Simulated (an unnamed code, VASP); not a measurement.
# Ge: VASP beside the unnamed code

```
CELL_PARAMETERS angstrom
5.66862 3.27278 1.30002
-5.66862 3.27278 1.30002
0.00000 -6.54556 1.30002
ATOMIC_POSITIONS crystal
Ge 0.80749 0.18358 0.80749
Ge 0.19251 0.19251 0.81642
Ge 0.18358 0.80749 0.80749
Ge 0.81642 0.19251 0.19251
Ge 0.80749 0.80749 0.18358
Ge 0.19251 0.81642 0.19251
```

Alike in both runs: functional PBE; k mesh 12 × 12 × 12; occupations gaussian, width 0.1 eV; no spin polarisation.

The unnamed code relaxed the structure, and its values are those at the end. VASP's run is a single point on that final structure, the one shown.

|  | VASP | unnamed code |
| --- | --- | --- |
| version | VASP 6.6.1 | unnamed code |
| potentials or method | VASP PAW PBE potentials, release 64 (Ge_d) | scalar-relativistic, plane waves, PAW |
| plane-wave cutoff (eV) | 520 | 420 |
| valence electrons in the cell | 84 | 84 |

VASP gave:

| Property | Result |
| --- | --- |
| gap on the k mesh at the Fermi level (eV) | none |
| pressure (GPa) | -0.1 |

Problem. Which values does the unnamed code return?

Solution. gap on the k mesh at the Fermi level (eV): none; pressure (GPa): 0.0.

A gap of «none» marks a metal or a gap that the smearing closes.

Time and hardware:

|  | VASP | unnamed code |
| --- | --- | --- |
| wall time | not given | 6.3 min |
| run on | 1 core | 1 thread |
| processor | virtual AMD Turin | Arm Neoverse V1 |
| launch command | `mpirun -np 1 vasp_std > vasp.out` | `dft run input.yaml --threads 1 --pin off --max-ram 2560MiB --backend cpu --events-out ev --progress --plain --runs-dir out` |

Each run was timed once on a shared host, so it is rough. The unnamed code's time covers its whole relaxation, of 4 steps. The unnamed code was a development build. These times show the scale of the cost.
